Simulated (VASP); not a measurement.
Crystal: HgSbH4.

```
CELL_PARAMETERS angstrom
5.46374 0.00000 0.00000
0.00000 5.46374 0.00000
0.00000 0.00000 2.68748
ATOMIC_POSITIONS crystal
Hg 0.50000 0.50000 0.50000
Sb 0.00000 0.00000 0.50000
H 0.00000 0.50000 0.00000
H 0.50000 0.00000 0.00000
H 0.00000 0.50000 0.50000
H 0.50000 0.00000 0.50000
```

The cell was generated, and may not be a known phase.

```yaml
Program: VASP 6.6.1
Task: relaxation of cell and atoms
Functional: PBE
Potentials_or_basis: VASP PAW PBE potentials, release 64 (Hg, Sb, H)
Cutoff: 600 eV
k_mesh: 8 × 8 × 14
Occupations: gaussian, width 0.1 eV
Spin: no spin polarisation
```

At the start: pressure -0.8 GPa; volume 13.37 Å³/atom.

Question: Where does the relaxation end?

Answer: Over 15 steps the energy falls by 45.1 meV/atom and the volume is 18.34 Å³/atom (+37.2 %); space group P4/mmm (No. 123, to 0.1 Å) before and after.

The path:
```csv
step,energy change (eV),largest force (eV/Å),pressure (GPa),volume (Å³)
1,0.0000,0.0000,-0.77,80.23
2,-0.0752,0.0000,2.19,79.45
3,-0.0753,0.0000,2.34,79.41
4,-0.1059,0.0000,1.84,81.49
5,-0.1686,0.0000,0.72,87.87
6,-0.2452,0.0000,-0.31,101.36
7,-0.2159,0.0000,-0.84,131.20
8,-0.2652,0.0000,-0.69,113.78
9,-0.1271,0.0000,3.17,116.57
10,-0.2681,0.0000,-0.27,114.15
11,-0.2681,0.0000,-0.25,114.16
12,-0.2700,0.0000,-0.07,112.23
13,-0.2706,0.0000,0.11,110.52
14,-0.2706,0.0000,-0.11,109.51
15,-0.2709,0.0000,0.00,110.04
```

Final structure:
```xyz
6
Lattice="6.5272 0.0000 0.0000 0.0000 6.5272 0.0000 0.0000 0.0000 2.5828" Properties=species:S:1:pos:R:3 pbc="T T T"
Hg    3.2636    3.2636    1.2914
Sb    0.0000    6.5272    1.2914
H     0.0000    3.2636    0.0000
H     3.2636    0.0000    0.0000
H     0.0000    3.2636    1.2914
H     3.2636    0.0000    1.2914
```

Caveat: the volume moved by over 15 % at a fixed basis, so the end points are rough; an odd number of electrons without spin polarisation forces a metal; a magnetic or distorted state may lie lower.

Cost: the PBE cell relaxation behind this (6 atoms in its input) took 10 min (wall time) on one MPI rank of Intel Xeon 6975P-C (Granite Rapids). Launch command: `mpirun -np 1 vasp_std > vasp.out`. The host was shared with other jobs, which can slow a run.
